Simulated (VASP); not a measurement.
**BaCu3: single point with PBEsol**

The system is BaCu3.

```
Ba Cu
1.0
     4.30900    0.00000    0.00000
     0.00000    4.39518    0.00000
     0.00000    0.00000    4.30900
Ba Cu
1 3
Cartesian
  0.0000 0.0000 0.0000
  0.0000 2.1976 2.1545
  2.1545 2.1976 0.0000
  2.1545 0.0000 2.1545
```

```yaml
Program: VASP 6.6.1
Task: single point
Functional: PBEsol
Potentials_or_basis: VASP PAW PBE potentials, release 64 (Ba_sv, Cu_sv_GW)
Cutoff: 820 eV
k_mesh: 8 × 8 × 8
Occupations: gaussian, width 0.05 eV
Spin: no spin polarisation
```

```json
{
 "Pressure": "-0.3 GPa",
 "Band gap on the k mesh": "zero (an odd number of electrons rules out a gap without spin polarisation)"
}
```

Stress tensor (GPa, compression positive):
```
-0.28  0.00  0.00
 0.00 -0.42  0.00
 0.00  0.00 -0.28
```

Levels at points of the mesh, in eV from the Fermi level:
```tsv
k point	band 30	band 31	band 32	band 33	band 34	band 35	band 36	band 37	band 38	band 39
(0.00, 0.00, 0.00)	-1.82	-1.82	-1.77	0.74	0.90	2.37	2.59	2.59	5.36	5.36
(0.50, 0.00, 0.00)	-2.09	-2.02	-2.01	-1.82	1.04	1.16	1.19	3.04	5.38	5.61
(0.00, 0.50, 0.00)	-2.15	-2.05	-1.98	-1.77	1.20	1.24	1.24	3.20	5.21	5.48
(0.50, 0.50, 0.00)	-2.17	-2.16	-2.13	-0.92	-0.24	-0.17	2.13	2.28	5.31	5.66
(0.50, 0.00, 0.50)	-2.15	-2.15	-2.10	-0.92	-0.11	-0.11	2.09	2.09	5.01	5.72
(0.50, 0.50, 0.50)	-1.92	-1.92	-0.54	-0.46	-0.38	-0.38	2.25	2.41	2.41	6.50
```

Run time: 7.1 min on 1 thread of Intel(R) Xeon(R) 6975P-C (Granite Rapids) (shared host), peak memory 0.57 GiB.

Caveat: the PAW data sets were made with another functional, which shifts forces and pressure a little; spin-orbit coupling is left out, which moves the levels of the heavy elements.
